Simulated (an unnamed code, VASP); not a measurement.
## One calculation of Al, two programs

```xyz
12
Lattice="6.6732 0.0000 0.0000 -3.3366 5.7791 0.0000 0.0000 0.0000 6.0448" Properties=species:S:1:pos:R:3 pbc="T T T"
Al    1.4567    1.7158    3.9255
Al    4.4590    0.4036    1.9106
Al    4.0941    3.6598    5.9404
Al    1.8799    4.0634    0.9031
Al   -1.1224    5.3755    4.9330
Al   -0.7576    2.1194    2.9181
Al   -1.8799    4.0634    2.1192
Al    0.7576    2.1194    0.1043
Al    1.1224    5.3755    4.1342
Al    5.2165    1.7158    5.1416
Al    2.5790    3.6598    3.1267
Al    2.2142    0.4036    1.1118
```

Alike in both runs: task relaxation of cell and atoms; functional PBE; k mesh 3 × 3 × 4; occupations gaussian, width 0.1 eV; no spin polarisation.

```csv
,VASP,unnamed code
version,VASP 6.6.1,unnamed code
potentials or method,"VASP PAW PBE potentials, release 64 (Al), cutoff 600 eV","scalar-relativistic, plane waves, PAW"
valence electrons in the cell,36,36
```

The unnamed code gave:

```
gap on the k mesh at the Fermi level, each at its own relaxed structure (eV) : none
relaxed volume (Å³/atom)                                                     : 22.65
relaxed cell length with the largest relative difference (Å)                 : 7.545
```

Task: What did VASP give for the same quantities?

Result: gap on the k mesh at the Fermi level, each at its own relaxed structure (eV): none; relaxed volume (Å³/atom): 22.57; relaxed cell length with the largest relative difference (Å): 7.533.

A gap of «none» marks a metal or a gap that the smearing closes.

The k mesh is coarse, so the values compare programs but aren't converged. Noted on VASP's run: the volume moved by over 15 %.

Cost of the runs:

- unnamed code: 133 s of wall time on 1 thread of an Intel Xeon at 2.5 GHz (Skylake/Cascade Lake), started by `dft run input.yaml --threads 1 --pin off --max-ram 2560MiB --backend cpu --events-out ev --progress --plain --runs-dir out`.

Each time is that of a single run on a shared host, so it is rough. The unnamed code's time covers its whole relaxation, of 10 steps. The unnamed code was a development build.
